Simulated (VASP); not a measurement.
A run of VASP 6.6.1:

File INCAR:

```
PREC = Accurate
ENCUT = 520
EDIFF = 1E-6
ISMEAR = 0
SIGMA = 0.1
LREAL = False
LASPH = True
NELM = 100
ALGO = Normal
ISIF = 2
LWAVE = False
LCHARG = True
GGA = PS
LELF = True
LVHAR = True
NBANDS = 14
```

KPOINTS

```
Automatic mesh
0
Gamma
  15 15 8
```

The input POSCAR:

```
MgTi
1.0
    2.8943431265      0.0000000000      0.0000000000
   -1.4471715632      2.5065746748      0.0000000000
    0.0000000000      0.0000000000      5.2589210000
Mg Ti
1 1
Direct
    0.0000000000      0.0000000000      0.0000000000
    0.6924750222      0.3974088198      0.5297665624
```

Potentials or basis: VASP PAW PBE potentials, release 64 (Mg, Ti_sv).

Command:

```bash
$ cat potpaw_PBE.64/Mg/POTCAR potpaw_PBE.64/Ti_sv/POTCAR > POTCAR
$ mpirun -np 1 vasp_std > vasp.out
```

Hardware: 1 thread of Intel(R) Xeon(R) 6975P-C (Granite Rapids), on a shared host.

Question: How long does it take, and how much memory?

Answer: It took 120 s on 1 thread of Intel(R) Xeon(R) 6975P-C (Granite Rapids) (shared host), peak memory 0.62 GiB. Counts: scf iterations 13, k points 901.
